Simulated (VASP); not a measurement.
# Cr (Pm-3m) in VASP: single point with LDA

Aim: the single point of Cr with LDA.

Everything below comes from runs of VASP 6.6.1. Logs are shortened: lines on timing, memory, paths and dates and some standing lists are left out, and cuts for length are marked.

## Step 1: The cell of the first run

It takes space group Pm-3m (No. 221, cubic). Conventional cell: a = 2.288 Å, b = 2.288 Å, c = 2.288 Å, α = 90.00°, β = 90.00°, γ = 90.00°. Within 3.0 Å of Cr (site symmetry m-3m) lie 6 Cr at 2.29 Å.

## Step 2: Single point, LDA

INCAR

```
ALGO = Normal ; EDIFF = 1E-6
ENCUT = 520 ; ISIF = 2
ISMEAR = -1 ; LASPH = T
LCHARG = F ; LREAL = F
LWAVE = F ; NBANDS = 12
NELM = 60 ; PREC = Accurate
SIGMA = 0.13605693000000002
```

KPOINTS

```
k-points
0
Gamma
  14 14 14
```

POSCAR

```
Cr
1.0
    2.2880922054      0.0000000000      0.0000000000
    0.0000000000      2.2880922054      0.0000000000
    0.0000000000      0.0000000000      2.2880922054
Cr
1
Direct
    0.0000000000      0.0000000000      0.0000000000
```

Potentials or basis: VASP PAW LDA potentials, release 64 (Cr_pv).

Run with:

```
$ cat potpaw_LDA.64/Cr_pv/POTCAR > POTCAR
$ mpirun -np 1 vasp_std > vasp.out
```

OUTCAR:

```text
EDIFF = 1E-6
   ENCUT = 520
   ISIF = 2
   ISMEAR = -1
   LASPH = T
   LREAL = F
   NELM = 60
   PREC = Accurate

 ion  position               nearest neighbor table
   1  0.000  0.000  0.000-

  LATTYP: Found a simple cubic cell.
 ALAT       =     2.2880922054

  Lattice vectors:

 A1 = (   2.2880922054,   0.0000000000,   0.0000000000)
 A2 = (   0.0000000000,   2.2880922054,   0.0000000000)
 A3 = (   0.0000000000,   0.0000000000,   2.2880922054)

Analysis of symmetry for initial positions (statically):
=====================================================================
 Subroutine PRICEL returns:
 Original cell was already a primitive cell.

 Routine SETGRP: Setting up the symmetry group for a
 simple cubic supercell.

 Subroutine GETGRP returns: Found 48 space group operations
[... 9 lines left out ...]

 Routine SETGRP: Setting up the symmetry group for a
 simple cubic supercell.

 Subroutine GETGRP returns: Found 48 space group operations
[... 11 lines left out ...]
                                     Primitive cell

  volume of cell :      11.9790

  direct lattice vectors                    reciprocal lattice vectors
     2.288092205  0.000000000  0.000000000     0.437045324  0.000000000  0.000000000
     0.000000000  2.288092205  0.000000000     0.000000000  0.437045324  0.000000000
     0.000000000  0.000000000  2.288092205     0.000000000  0.000000000  0.437045324

  length of vectors
     2.288092205  2.288092205  2.288092205     0.437045324  0.437045324  0.437045324

  position of ions in fractional coordinates (direct lattice)
     0.000000000  0.000000000  0.000000000

  ion indices of the primitive-cell ions
   primitive index   ion index
                 1           1

----------------------------------------------------------------------------------------

 KPOINTS: k-points

Automatic generation of k-mesh.
 Grid dimensions read from file:
 generate k-points for:   14   14   14

 Generating k-lattice:

  Cartesian coordinates                     Fractional coordinates (reciprocal lattice)
     0.031217523  0.000000000  0.000000000     0.071428571  0.000000000  0.000000000
     0.000000000  0.031217523  0.000000000     0.000000000  0.071428571  0.000000000
     0.000000000  0.000000000  0.031217523     0.000000000  0.000000000  0.071428571

  Length of vectors
     0.031217523  0.031217523  0.031217523

  Shift w.r.t. Gamma in fractional coordinates (k-lattice)
     0.000000000  0.000000000  0.000000000

 Subroutine IBZKPT returns following result:
 ===========================================

 Found    120 irreducible k-points:

 Following reciprocal coordinates:
            Coordinates               Weight
  0.000000  0.000000  0.000000      1.000000
  0.071429  0.000000  0.000000      6.000000
  0.142857  0.000000  0.000000      6.000000
  0.214286  0.000000  0.000000      6.000000
  0.285714  0.000000  0.000000      6.000000
  0.357143  0.000000  0.000000      6.000000
[... 16 lines left out ...]
  0.285714  0.214286  0.000000     24.000000
  0.357143  0.214286  0.000000     24.000000
 [... further k-points ...]
   k-points           NKPTS =    120   k-points in BZ     NKDIM =    120   number of bands    NBANDS=     12
   number of dos      NEDOS =    301   number of ions     NIONS =      1
   total plane-waves  NPLWV =   5832
   dimension x,y,z NGX =    18 NGY =   18 NGZ =   18
   dimension x,y,z NGXF=    36 NGYF=   36 NGZF=   36
   ions per type =               1
   NGX,Y,Z   is equivalent  to a cutoff of  13.08, 13.08, 13.08 a.u.
   NGXF,Y,Z  is equivalent  to a cutoff of  26.16, 26.16, 26.16 a.u.
 SYSTEM =  unknown system
   PREC   = accura    normal or accurate (medium, high low for compatibility)
   ISTART =      0    job   : 0-new  1-cont  2-samecut
   ICHARG =      2    charge: 1-file 2-atom 10-const
   ISPIN  =      1    spin polarized calculation?
   LNONCOLLINEAR =      F non collinear calculations
   LSORBIT =      F    spin-orbit coupling
   LASPH  =      T    aspherical Exc in radial PAW
   ENCUT  =  520.0 eV  38.22 Ry    6.18 a.u.   4.25  4.25  4.25*2*pi/ulx,y,z
   NELM   =     60;   NELMIN=  2; NELMDL= -5     # of ELM steps
   EDIFF  = 0.1E-05   stopping-criterion for ELM
   LREAL  =      F    real-space projection
   EDIFFG = 0.1E-04   stopping-criterion for IOM
   NSW    =      0    number of steps for IOM
   IBRION =     -1    ionic relax: 0-MD 1-quasi-New 2-CG
   NFREE  =      0    steps in history (QN), initial steepest desc. (CG)
   ISIF   =      2    stress and relaxation
   ISYM   =      2    0-nonsym 1-usesym 2-fastsym
   POTIM  = 0.5000    time-step for ionic-motion
   TEBEG  =    0.0;   TEEND  =   0.0 temperature during run
   PSTRESS=    0.0 pullay stress
   NELECT =      12.0000    total number of electrons
   NUPDOWN=      -1.0000    fix difference up-down
   EMIN   =  10.00;   EMAX   =-10.00  energy-range for DOS
   EFERMI =   0.00;   METHOD = LEGACY
   ISMEAR =    -1;   SIGMA  =   0.14  broadening in eV -4-tet -1-fermi 0-gaus
   EFERMI_NEDOS =   21; number of points for ismear=-14 and -15
   IALGO  =     38    algorithm
   IMIX   =      4    mixing-type and parameters
     AMIX     =   0.40;   BMIX     =  1.00
     AMIX_MAG =   1.60;   BMIX_MAG =  1.00
  volume/ion in A,a.u.               =      11.98        80.84
  Fermi-wavevector in a.u.,A,eV,Ry     =   1.638055  3.095474 36.507466  2.683223
  Thomas-Fermi vector in A             =   2.729091
   LORBIT       =      0    0 simple, 1 ext, 2 COOP (PROOUT), +10 PAW based schemes
   GGA     = CA    functional components
   LHFCALC =     F    Hartree Fock is set to
   AEXX    =    0.0000 exact exchange contribution
   IVDW    =     0    specifies the selected vdW correction
   LEPSILON=     F    determine dielectric tensor
   LRPA    =     F    only Hartree local field effects (RPA)
 non-spin polarized calculation
  energy-cutoff  :      520.00
  volume of cell :       11.98
 maximum number of plane-waves:       341
 NGX is ok and might be reduce to    18
   NGX =  9   NGY =  9   NGZ =  9

 number of electron      11.9999988 magnetization

 Free energy of the ion-electron system (eV)
  ---------------------------------------------------
  ext. energy  EPLUGINS =         0.00000000
  ---------------------------------------------------
  free energy    TOTEN  =        -9.63179805 eV

  energy without entropy =       -9.55515704  energy(sigma->0) =       -9.59347755

 E-fermi :  10.3536     XC(G=0): -13.6525

 val. band max:       10.3519697785   @ k =   0.5000   0.2857   0.2143
 cond. band min:      10.3771533689   @ k =   0.3571   0.2857   0.2143
 fundamental gap:      0.0251835904
 Fermi energy:        10.3535610856

 k-point     1 :       0.0000    0.0000    0.0000
  band No.  band energies     occupation
      1     -31.6838      2.00000
      2     -31.6838      2.00000
      3     -31.6838      2.00000
      4       2.8402      2.00000
      5       6.9071      2.00000
      6       6.9071      2.00000
      7      13.0161      0.00000
      8      13.0161      0.00000
      9      13.0161      0.00000
     10      16.1670      0.00000
     11      30.7495      0.00000
     12      30.7495      0.00000

 k-point     2 :       0.0714    0.0000    0.0000
  band No.  band energies     occupation
      1     -31.7507      2.00000
      2     -31.6780      2.00000
      3     -31.6780      2.00000
      4       3.0130      2.00000
      5       6.9455      2.00000
      6       7.0403      2.00000
      7      12.8905      0.00000
      8      12.8905      0.00000
      9      13.0257      0.00000
     10      16.1669      0.00000
     11      29.3107      0.00000
     12      31.0132      0.00000

 k-point     3 :       0.1429    0.0000    0.0000
  band No.  band energies     occupation
      1     -31.9362      2.00000
      2     -31.6620      2.00000
      3     -31.6620      2.00000
      4       3.5065      2.00000
      5       7.0547      2.00000
      6       7.4256      2.00000
      7      12.5514      0.00000
      8      12.5514      0.00000
      9      13.0528      0.00000
     10      16.1669      0.00000
     11      26.7254      0.00000
     12      31.7685      0.00000

 k-point     4 :       0.2143    0.0000    0.0000
  band No.  band energies     occupation
      1     -32.1994      2.00000
      2     -31.6388      2.00000
      3     -31.6388      2.00000
      4       4.2527      2.00000
      5       7.2165      2.00000
      6       8.0118      2.00000
      7      12.0902      0.00001
      8      12.0902      0.00001
      9      13.0922      0.00000
     10      16.1669      0.00000
     11      24.1314      0.00000
     12      32.9284      0.00000

 k-point     5 :       0.2857    0.0000    0.0000
  band No.  band energies     occupation
      1     -32.4849      2.00000
      2     -31.6129      2.00000
      3     -31.6129      2.00000
      4       5.1547      2.00000
      5       7.4020      2.00000
      6       8.6940      1.99999
      7      11.6119      0.00019
      8      11.6119      0.00019
      9      13.1361      0.00000
     10      16.1667      0.00000
     11      21.8244      0.00000
     12      33.4474      0.00000

 k-point     6 :       0.3571    0.0000    0.0000
  band No.  band energies     occupation
      1     -32.7366      2.00000
      2     -31.5895      2.00000
      3     -31.5895      2.00000
      4       6.0863      2.00000
      5       7.5750      2.00000
      6       9.3081      1.99908
      7      11.2064      0.00378
      8      11.2064      0.00378
      9      13.1760      0.00000
     10      16.1663      0.00000
     11      19.9754      0.00000
     12      32.6337      0.00000

 k-point     7 :       0.4286    0.0000    0.0000
  band No.  band energies     occupation
      1     -32.9079      2.00000
      2     -31.5733      2.00000
      3     -31.5733      2.00000
      4       6.8565      2.00000
      5       7.6982      2.00000
      6       9.6857      1.98534
      7      10.9381      0.02688
      8      10.9381      0.02688
      9      13.2037      0.00000
     10      16.1658      0.00000
     11      18.7601      0.00000
     12      32.0849      0.00000

 k-point     8 :       0.5000    0.0000    0.0000
  band No.  band energies     occupation
      1     -32.9685      2.00000
      2     -31.5674      2.00000
      3     -31.5674      2.00000
      4       7.1756      2.00000
      5       7.7429      2.00000
      6       9.7927      1.96810
      7      10.8445      0.05276
      8      10.8445      0.05276
      9      13.2136      0.00000
     10      16.1654      0.00000
     11      18.3348      0.00000
     12      31.8919      0.00000
[... 166 lines left out ...]
 k-point    20 :       0.4286    0.1429    0.0000
  band No.  band energies     occupation
      1     -32.8720      2.00000
      2     -31.8097      2.00000
      3     -31.5528      2.00000
      4       7.2318      2.00000
      5       8.0780      2.00000
      6       8.7310      1.99999
      7      11.0217      0.01463
      8      12.2537      0.00000
      9      12.8072      0.00000
     10      16.1660      0.00000
     11      18.8714      0.00000
     12      30.5827      0.00000

 k-point    21 :       0.5000    0.1429    0.0000
  band No.  band energies     occupation
      1     -32.9318      2.00000
      2     -31.8031      2.00000
      3     -31.5471      2.00000
      4       7.6294      2.00000
      5       8.1610      2.00000
      6       8.4420      2.00000
      7      10.9303      0.02843
      8      12.5704      0.00000
      9      12.8198      0.00000
     10      16.1654      0.00000
     11      18.2986      0.00000
     12      30.7756      0.00000

 k-point    22 :       0.2143    0.2143    0.0000
  band No.  band energies     occupation
      1     -32.1635      2.00000
      2     -32.1192      2.00000
      3     -31.5949      2.00000
      4       5.4210      2.00000
      5       7.8118      2.00000
      6       8.8000      1.99998
      7      11.3230      0.00161
      8      12.1115      0.00000
      9      12.3254      0.00000
     10      16.1669      0.00000
     11      24.6623      0.00000
     12      26.4647      0.00000

 k-point    23 :       0.2857    0.2143    0.0000
  band No.  band energies     occupation
      1     -32.4216      2.00000
      2     -32.1064      2.00000
      3     -31.5697      2.00000
      4       6.0625      2.00000
      5       7.9403      2.00000
      6       9.3495      1.99875
      7      11.3384      0.00144
      8      11.7425      0.00007
      9      12.3113      0.00000
     10      16.1668      0.00000
     11      22.7283      0.00000
     12      26.8773      0.00000

 k-point    24 :       0.3571    0.2143    0.0000
  band No.  band energies     occupation
      1     -32.6664      2.00000
      2     -32.0772      2.00000
      3     -31.5468      2.00000
      4       6.6454      2.00000
      5       7.9729      2.00000
      6       9.5351      1.99513
      7      11.3659      0.00117
      8      12.0596      0.00001
      9      12.3651      0.00000
     10      16.1667      0.00000
     11      20.6502      0.00000
     12      27.8058      0.00000

 [... further k-points ...]

------------------------ aborting loop because EDIFF is reached ----------------------------------------

  FORCE on cell =-STRESS in cart. coord.  units (eV):
  Direction    XX          YY          ZZ          XY          YZ          ZX
  --------------------------------------------------------------------------------------
  -------------------------------------------------------------------------------------
  Total       -0.0744257     -0.0744257     -0.0744257      0.0000000      0.0000000      0.0000000
  in kB       -9.9543497     -9.9543497     -9.9543497      0.0000000      0.0000000      0.0000000
  external PRESSURE =      -9.9543497 kB  Pullay stress =       0.0000000 kB

 VOLUME and BASIS-vectors are now :
 -----------------------------------------------------------------------------
  energy-cutoff  :      520.00
  volume of cell :       11.98
      direct lattice vectors                 reciprocal lattice vectors
     2.288092205  0.000000000  0.000000000     0.437045324  0.000000000  0.000000000
     0.000000000  2.288092205  0.000000000     0.000000000  0.437045324  0.000000000
     0.000000000  0.000000000  2.288092205     0.000000000  0.000000000  0.437045324

 POSITION                                       TOTAL-FORCE (eV/Angst)
 -----------------------------------------------------------------------------------
      0.00000      0.00000      0.00000         0.000000      0.000000      0.000000
 -----------------------------------------------------------------------------------
    total drift:                               -0.000000      0.000000      0.000000

  FREE ENERGIE OF THE ION-ELECTRON SYSTEM (eV)
  ---------------------------------------------------
  free  energy   TOTEN  =        -9.6317980472 eV

  energy  without entropy=       -9.5551570432  energy(sigma->0) =       -9.59347755
```

Run time: 5.8 s. Hardware: 1 thread of Intel Xeon 6975P-C (Granite Rapids), shared host; peak memory 0.12 GiB.

Results:

- Free energy: -9.6318 eV
- Pressure: -1.0 GPa
- Band gap on the k mesh: zero (band 6 reaches 11.50 eV, above the bottom of band 7 at 9.75 eV)

Caveat: the run has no spin polarisation. Spin polarisation is off, so any magnetic state and its effect on volume and gap are missing.
